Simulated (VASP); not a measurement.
Input of a VASP 6.6.1 run:

File INCAR:

```
ALGO     = Normal         # electronic algorithm
DIPOL    = 0.5 0.5 0.304
EDIFF    = 1E-6           # SCF threshold, eV
ENCUT    = 520            # plane-wave cutoff, eV
GGA      = CA             # functional
IDIPOL   = 3            
ISIF     = 2              # what is computed and relaxed
ISMEAR   = -1             # smearing method
LASPH    = T              # aspherical terms in the spheres
LCHARG   = T              # write CHGCAR
LDIPOL   = T            
LELF     = T              # ELF
LREAL    = F              # projectors in reciprocal space
LVACPOTAV= T            
LVHAR    = T            
LWAVE    = F              # write WAVECAR
NBANDS   = 18             # bands
NELM     = 60             # most SCF steps
PREC     = Accurate       # precision mode
SIGMA    = 0.02           # smearing width, eV
```

Contents of KPOINTS:

```
k-points
0
Gamma
  12 12 1
```

The input POSCAR:

```
TePdO
1.0
    3.5829981333      0.0000000000      0.0000000000
   -1.7914990667      3.1029674052      0.0000000000
    0.0000000000      0.0000000000     29.6027251312
Pd O Te
1 1 1
Direct
    0.0000000000      0.0000000000      0.3109476040
    0.3333333333      0.6666666667      0.3393902840
    0.6666666667      0.3333333333      0.2617403034
```

Potentials or basis: VASP PAW LDA potentials, release 64 (Pd, O, Te).

Command:

```console
$ cat potpaw_LDA.64/Pd/POTCAR potpaw_LDA.64/O/POTCAR potpaw_LDA.64/Te/POTCAR > POTCAR
$ mpirun -np 1 vasp_std > vasp.out
```

(1) Estimate the largest force.

(2) Predict the band gap on the k mesh.

Results:

(1) 0.513 eV/Å.

(2) zero (bands 11 and 12 overlap by 0.14 eV).

Caveat: spin-orbit coupling is left out, which moves the levels of the heavy elements.

Run time: the LDA single point behind this (3 atoms in its input) took 5.1 min of wall time on one MPI rank of virtual AMD Turin. The host was shared, so the time is rough.
